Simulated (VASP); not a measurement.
# Si13N16 (a cell with a defect) in VASP: single point with PBE+D3(BJ)

Aim: the single point of Si13N16 (a cell with a defect) with PBE+D3(BJ).

Program: VASP 6.6.1. These are calculated values, not measurements. Logs are shortened: lines on timing, memory, paths and dates and some standing lists are left out, and cuts for length are marked.

### 1 The cell of the first run

The cell holds a defect, 29 atoms: a = 7.601 Å, b = 7.601 Å, c = 5.812 Å, α = 90.00°, β = 90.00°, γ = 120.00°.

### 2 Single point, PBE+D3(BJ)

INCAR

```
SYSTEM = Si13N16
PREC = Accurate
ENCUT = 520
EDIFF = 1E-7
ISMEAR = 0
SIGMA = 0.05
LREAL = Auto
LASPH = .TRUE.
NELM = 100
ALGO = Normal
ISIF = 2
LWAVE = .FALSE.
LCHARG = .FALSE.
GGA = PE
IVDW = 12
NBANDS = 86
```

KPOINTS

```
Automatic mesh
0
G
  2 2 2
  0 0 0
```

POSCAR

```
Si13N16
1.0
    7.6015000000      0.0000000000      0.0000000000
   -3.8007500000      6.5830920000      0.0000000000
    0.0000000000      0.0000000000      5.8122000000
Si N
13 16
Direct
    0.7643442601      0.1694976662      0.1244704403
    0.5885457632      0.7655211331      0.3760140323
    0.8251888281      0.5916653156      0.1206548478
    0.2306172472      0.8281516269      0.3766791239
    0.4100020207      0.2377153592      0.1279550971
    0.1715713661      0.4076707993      0.3751735196
    0.7659497247      0.1769418863      0.6244321413
    0.5835307328      0.7596182652      0.8764552700
    0.8355349624      0.6177538186      0.6101582057
    0.2405351132      0.8308700063      0.8887505485
    0.4253396507      0.2565907852      0.6272736614
    0.1716445148      0.4005497676      0.8779708307
    0.0139059322     -0.0363454569     -0.2663156651
    0.0271738274      0.3224230820      0.1255203951
    0.6950420562      0.0282253060      0.3776020094
    0.6700840972      0.7007245384      0.1265779441
    0.9742795308      0.6556813952      0.3591956049
    0.3090926909      0.9767285746      0.1336119252
    0.3303531433      0.3029628033      0.3767517055
    0.6683394353      0.3328811462      0.1210108017
    0.3299032610      0.6685204035      0.3760924468
    0.0299359377      0.3296024224      0.6267374755
    0.6831387980      0.0252309613      0.8716800771
    0.6304661191      0.6668134771      0.6251084068
    0.9734197631      0.6756801891      0.8722230037
    0.2937019257      0.9782969697      0.6341374203
    0.3522423449      0.3234205490      0.8799327201
    0.6793146669      0.3461968896      0.6193807518
    0.3256733666      0.6629461800      0.8827650785
```

Potentials or basis: VASP PAW PBE potentials, release 64 (Si, N).

Run with:

```
> cat potpaw_PBE.64/Si/POTCAR potpaw_PBE.64/N/POTCAR > POTCAR
> mpirun -np 1 vasp_std > vasp.out
```

OUTCAR:

```text
SYSTEM = Si13N16
   PREC = Accurate
   ENCUT = 520
   EDIFF = 1E-7
   ISMEAR = 0
   LREAL = Auto
   LASPH = .TRUE.
   NELM = 100
   ISIF = 2
   GGA = PE
   IVDW = 12
 IVDW          = 12

 ion  position               nearest neighbor table
   1  0.764  0.169  0.124-  20 1.73  14 1.74  15 1.74  23 1.75   7 2.91   7 2.91   5 2.99   3 3.00
                             2 3.04  12 3.05   6 3.06   8 3.06
   2  0.589  0.766  0.376-  21 1.72  24 1.73  15 1.74  16 1.74   8 2.90   8 2.91   9 2.96   6 2.97
                             4 2.99   1 3.04   7 3.08   3 3.09
   3  0.825  0.592  0.121-  17 1.70  20 1.72  25 1.74  16 1.75   9 2.85   5 2.95   9 2.97   1 3.00
                            10 3.06   8 3.06   4 3.07   2 3.09
   4  0.231  0.828  0.377-  18 1.72  21 1.72  17 1.72  26 1.80  10 2.84   9 2.94  10 2.98   2 2.99
                             6 3.00   5 3.07   3 3.07  13 3.13
   5  0.410  0.238  0.128-  20 1.72  27 1.73  18 1.73  19 1.73  11 2.91  11 2.91   3 2.95   1 2.99
                            12 3.03  10 3.03   6 3.06   4 3.07
   6  0.172  0.408  0.375-  21 1.73  22 1.74  14 1.74  19 1.75  12 2.89  12 2.92   2 2.97   4 3.00
                             7 3.05   5 3.06   1 3.06  11 3.07
   7  0.766  0.177  0.624-  28 1.71  15 1.74  22 1.74  23 1.75   1 2.91   1 2.91  11 2.94   6 3.05
                            12 3.05   2 3.08  13 3.10   8 3.12   9 3.12
   8  0.584  0.760  0.876-  29 1.72  24 1.74  16 1.74  23 1.77   2 2.90   2 2.91  10 2.92  12 2.95
                            13 2.95   9 3.05   3 3.06   1 3.06   7 3.12
   9  0.836  0.618  0.610-  17 1.74  25 1.78  24 1.78  28 1.80  13 2.39   3 2.85   4 2.94  11 2.95
[... 5 lines left out ...]
  12  0.172  0.401  0.878-  14 1.73  22 1.73  29 1.74  27 1.74   6 2.89   6 2.92   8 2.95  11 3.02
                             5 3.03  13 3.03  10 3.04   1 3.05   7 3.05
  13  0.014  0.964  0.734-  26 2.15  25 2.20   9 2.39  10 2.56  11 2.86   8 2.95  12 3.03   7 3.10
                             4 3.13
  14  0.027  0.322  0.126-  12 1.73   6 1.74   1 1.74
  15  0.695  0.028  0.378-   7 1.74   2 1.74   1 1.74
  16  0.670  0.701  0.127-   2 1.74   8 1.74   3 1.75
  17  0.974  0.656  0.359-   3 1.70   4 1.72   9 1.74
  18  0.309  0.977  0.134-  10 1.72   4 1.72   5 1.73
  19  0.330  0.303  0.377-   5 1.73  11 1.74   6 1.75
  20  0.668  0.333  0.121-   3 1.72   5 1.72   1 1.73
  21  0.330  0.669  0.376-   4 1.72   2 1.72   6 1.73
  22  0.030  0.330  0.627-  12 1.73   6 1.74   7 1.74
  23  0.683  0.025  0.872-   7 1.75   1 1.75   8 1.77
  24  0.630  0.667  0.625-   2 1.73   8 1.74   9 1.78
  25  0.973  0.676  0.872-   3 1.74  10 1.77   9 1.78  13 2.20
  26  0.294  0.978  0.634-  10 1.78   4 1.80  11 1.83  13 2.15
  27  0.352  0.323  0.880-   5 1.73  11 1.73  12 1.74
  28  0.679  0.346  0.619-  11 1.70   7 1.71   9 1.80
  29  0.326  0.663  0.883-  10 1.70   8 1.72  12 1.74

  LATTYP: Found a hexagonal cell.
 ALAT       =     7.6015000000
 C/A-ratio  =     0.7646122476

  Lattice vectors:

 A1 = (   7.6015000000,   0.0000000000,   0.0000000000)
[... 180 lines left out ...]
   EFERMI =   0.00;   METHOD = LEGACY
   ISMEAR =     0;   SIGMA  =   0.05  broadening in eV -4-tet -1-fermi 0-gaus
   EFERMI_NEDOS =   21; number of points for ismear=-14 and -15
   IALGO  =     38    algorithm
   IMIX   =      4    mixing-type and parameters
     AMIX     =   0.40;   BMIX     =  1.00
     AMIX_MAG =   1.60;   BMIX_MAG =  1.00
  volume/ion in A,a.u.               =      10.03        67.68
  Fermi-wavevector in a.u.,A,eV,Ry     =   1.258084  2.377434 21.534957  1.582775
  Thomas-Fermi vector in A             =   2.391711
   LORBIT       =      0    0 simple, 1 ext, 2 COOP (PROOUT), +10 PAW based schemes
   GGA     = PE    functional components
   LHFCALC =     F    Hartree Fock is set to
   AEXX    =    0.0000 exact exchange contribution
   IVDW    =    12    specifies the selected vdW correction
   LEPSILON=     F    determine dielectric tensor
   LRPA    =     F    only Hartree local field effects (RPA)
 non-spin polarized calculation
 Gauss-broadening in eV      SIGMA  =   0.05
  energy-cutoff  :      520.00
  volume of cell :      290.85
 maximum number of plane-waves:      7875
 NGX is ok and might be reduce to    60
   NGX = 29   NGY = 29   NGZ = 21

 number of electron     131.9999999 magnetization

 Free energy of the ion-electron system (eV)
  ---------------------------------------------------
  ext. energy  EPLUGINS =         0.00000000
  ---------------------------------------------------
  free energy    TOTEN  =      -227.79347943 eV

  energy without entropy =     -227.79347943  energy(sigma->0) =     -227.79347943

 E-fermi :  10.4232     XC(G=0): -11.1922

 val. band max:       10.1271922466   @ k =   0.5000   0.5000   0.5000
 cond. band min:      11.1234859187   @ k =   0.0000   0.5000   0.0000
 fundamental gap:      0.9962936721
 Fermi energy:        10.4231640530

 k-point     1 :       0.0000    0.0000    0.0000
  band No.  band energies     occupation
      1     -10.9586      2.00000
      2      -9.5400      2.00000
      3      -9.3446      2.00000
      4      -8.7621      2.00000
      5      -8.7517      2.00000
      6      -8.6957      2.00000
[... 637 lines left out ...]
     77      14.0714      0.00000
     78      14.2055      0.00000
 [bands above 78 left out]

------------------------ aborting loop because EDIFF is reached ----------------------------------------

 Edisp (eV)   -8.02249

 E8    (eV) :    -2.8786

  FORCE on cell =-STRESS in cart. coord.  units (eV):
  Direction    XX          YY          ZZ          XY          YZ          ZX
  --------------------------------------------------------------------------------------
  -------------------------------------------------------------------------------------
  Total      14.85295     3.71663     9.10541     3.92888     1.22210     1.30623
  in kB      81.81890    20.47340    50.15802    21.64258     6.73205     7.19547
  external pressure =       50.82 kB  Pullay stress =        0.00 kB

 VOLUME and BASIS-vectors are now :
 -----------------------------------------------------------------------------
  energy-cutoff  :      520.00
  volume of cell :      290.85
      direct lattice vectors                 reciprocal lattice vectors
     7.601500000  0.000000000  0.000000000     0.131552983  0.075952151  0.000000000
    -3.800750000  6.583092000  0.000000000     0.000000000  0.151904303  0.000000000
     0.000000000  0.000000000  5.812200000     0.000000000  0.000000000  0.172051891

 POSITION                                       TOTAL-FORCE (eV/Angst)
 -----------------------------------------------------------------------------------
      5.16594      1.11582      0.72345         0.021599      0.007686      0.004192
      1.56428      5.03950      2.18547        -0.010458      0.002385      0.002894
      4.02390      3.89499      0.70127        -0.005513     -0.003062     -0.023878
     -1.39456      5.45180      2.18933         0.008924      0.000561     -0.004986
      2.21313      1.56490      0.74370         0.006894     -0.015604      0.009293
     -0.24526      2.68373      2.18058        -0.000532     -0.017621      0.002503
[... 21 lines left out ...]
      3.84800      2.27905      3.59996         0.000065      0.015765     -0.002535
     -0.04409      4.36424      5.13081         0.015898     -0.007900     -0.004017
 -----------------------------------------------------------------------------------
    total drift:                               -0.005104     -0.002888     -0.003284

  FREE ENERGIE OF THE ION-ELECTRON SYSTEM (eV)
  ---------------------------------------------------
  free  energy   TOTEN  =      -235.8159688688 eV

  energy  without entropy=     -235.8159688688  energy(sigma->0) =     -235.81596887
```

OSZICAR:

```text
N       E                     dE             d eps       ncg     rms          rms(c)
DAV:   1     0.621874882844E+03    0.62187E+03   -0.65907E+04  1376   0.143E+03
DAV:   2    -0.204797332782E+03   -0.82667E+03   -0.79560E+03  1736   0.299E+02
DAV:   3    -0.259328295067E+03   -0.54531E+02   -0.54146E+02  1680   0.802E+01
DAV:   4    -0.260318500387E+03   -0.99021E+00   -0.98664E+00  1744   0.113E+01
DAV:   5    -0.260340073525E+03   -0.21573E-01   -0.21545E-01  1680   0.162E+00    0.417E+01
DAV:   6    -0.228009182225E+03    0.32331E+02   -0.12735E+02  1584   0.332E+01    0.187E+01
DAV:   7    -0.227894252587E+03    0.11493E+00   -0.66397E+00  1696   0.809E+00    0.901E+00
DAV:   8    -0.227791815139E+03    0.10244E+00   -0.41389E-01  1608   0.241E+00    0.332E+00
DAV:   9    -0.227790881174E+03    0.93396E-03   -0.88360E-02  1648   0.122E+00    0.519E-01
DAV:  10    -0.227791991314E+03   -0.11101E-02   -0.14326E-02  1664   0.475E-01    0.337E-01
DAV:  11    -0.227793065498E+03   -0.10742E-02   -0.29224E-03  1608   0.235E-01    0.166E-01
DAV:  12    -0.227793442354E+03   -0.37686E-03   -0.61716E-04  1552   0.992E-02    0.446E-02
DAV:  13    -0.227793474001E+03   -0.31647E-04   -0.10391E-04  1768   0.410E-02    0.161E-02
DAV:  14    -0.227793476565E+03   -0.25643E-05   -0.12100E-05  1608   0.147E-02    0.110E-02
DAV:  15    -0.227793478266E+03   -0.17005E-05   -0.31886E-06  1576   0.593E-03    0.449E-03
DAV:  16    -0.227793479243E+03   -0.97677E-06   -0.83383E-07  1592   0.283E-03    0.126E-03
DAV:  17    -0.227793479414E+03   -0.17127E-06   -0.15714E-07  1208   0.133E-03    0.764E-04
DAV:  18    -0.227793479427E+03   -0.12989E-07   -0.43778E-08  1040   0.727E-04
   1 F= -.23581597E+03 E0= -.23581597E+03  d E =-.213671E-17
```

Run time: 7 min. Hardware: 1 thread of Intel Xeon Platinum 8488C (Sapphire Rapids), shared host; peak memory 0.46 GiB.

What came out:

- Free energy: -235.8160 eV
- Pressure: 5.1 GPa
- Largest force: 0.031 eV/Å
- Band gap on the k mesh: 1.00 eV
- Dispersion energy per atom: -0.277 eV

Forces in eV/Å, atoms in the order of the input:
```
Si   0.022  0.008  0.004
Si  -0.010  0.002  0.003
Si  -0.006 -0.003 -0.024
Si   0.009  0.001 -0.005
Si   0.007 -0.016  0.009
Si  -0.001 -0.018  0.003
Si   0.022 -0.005 -0.003
Si   0.009  0.013 -0.007
Si  -0.010 -0.008  0.023
Si  -0.027 -0.015  0.004
Si  -0.008 -0.006 -0.005
Si   0.001  0.006  0.000
Si   0.000 -0.020 -0.016
N   -0.003 -0.007 -0.010
N    0.002 -0.004  0.010
N    0.018 -0.004 -0.002
N   -0.003  0.001 -0.004
N   -0.012  0.021  0.003
N    0.000  0.000  0.010
N   -0.010  0.011  0.007
N    0.009  0.005  0.001
N   -0.013  0.006 -0.005
N    0.011 -0.008 -0.006
N    0.013  0.011  0.010
N   -0.008  0.015  0.012
N   -0.012  0.012  0.000
N   -0.015 -0.008 -0.005
N    0.000  0.016 -0.003
N    0.016 -0.008 -0.004
```

Stress tensor (GPa, compression positive):
```
8.18 2.16 0.72
2.16 2.05 0.67
0.72 0.67 5.02
```

Levels at points of the mesh, in eV from the valence-band top:
| k point | band 64 | band 65 | band 66 | band 67 | band 68 | band 69 |
| --- | --- | --- | --- | --- | --- | --- |
| (0.00, 0.00, 0.00) | -2.95 | -2.87 | -0.30 | 1.01 | 1.24 | 1.71 |
| (0.50, 0.00, 0.00) | -2.93 | -2.47 | -0.37 | 1.02 | 1.35 | 1.82 |
| (0.00, 0.50, 0.00) | -2.92 | -2.46 | -0.48 | 1.00 | 1.57 | 1.72 |
| (0.50, 0.50, 0.00) | -2.93 | -2.47 | -0.39 | 1.04 | 1.29 | 1.83 |
| (0.00, 0.00, 0.50) | -3.00 | -2.69 | -0.07 | 1.44 | 2.12 | 2.87 |
| (0.50, 0.00, 0.50) | -3.35 | -2.40 | -0.12 | 1.45 | 1.90 | 2.50 |
| (0.00, 0.50, 0.50) | -3.35 | -2.40 | -0.11 | 1.37 | 2.12 | 2.53 |
| (0.50, 0.50, 0.50) | -3.36 | -2.40 | 0.00 | 1.26 | 2.04 | 2.54 |

Caveat: the k points lie up to 0.54 Å⁻¹ apart.
